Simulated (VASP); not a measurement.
A run of VASP 6.6.1 is set up as follows.

File INCAR:

```
ALGO = Fast ; EDIFF = 1E-7
ENCUT = 520 ; GGA = PS
ISIF = 2 ; ISMEAR = -1
LASPH = True ; LCHARG = False
LDAU = True ; LDAUJ = 0 0
LDAUL = 2 -1 ; LDAUPRINT = 1
LDAUTYPE = 2 ; LDAUU = 4.5 0
LMAXMIX = 4 ; LREAL = False
LWAVE = False ; NBANDS = 25
NELM = 150 ; PREC = Accurate
SIGMA = 0.05
```

KPOINTS

```
k-points
0
Gamma
  10 10 5
```

POSCAR

```
CuO
1.0
    2.3446497600     -1.7133998200      0.0000000000
    2.3446497600      1.7133998200      0.0000000000
   -0.8605499100      0.0000000000      5.0594394800
Cu O
2 2
Direct
    0.0032000000      0.4968000000      0.0000000000
    0.4968000000      0.0032000000      0.5000000000
    0.5714000000      0.4056000000      0.2537000000
    0.4056000000      0.5714000000      0.7537000000
```

Potentials or basis: VASP PAW PBE potentials, release 64 (Cu, O).

The run is started by

```sh
$ cat potpaw_PBE.64/Cu/POTCAR potpaw_PBE.64/O/POTCAR > POTCAR
$ mpirun -np 1 vasp_std > vasp.out
```

(1) Predict the largest force.

(2) Estimate the band gap on the k mesh.

(3) What does it give for the pressure?

## Answers

(1) 0.687 eV/Å.

(2) zero (bands 17 and 18 overlap by 0.65 eV).

(3) -5.5 GPa.

Caveat: the cell stands under tension; the PAW data sets were made with another functional, which shifts forces and pressure a little; U without spin polarisation on a metal has little footing.

Run time: the PBEsol+U single point behind this (4 atoms in its input) took 4.7 min of wall time on one MPI rank of virtual AMD Turin. The host was shared with other jobs, which can slow a run.
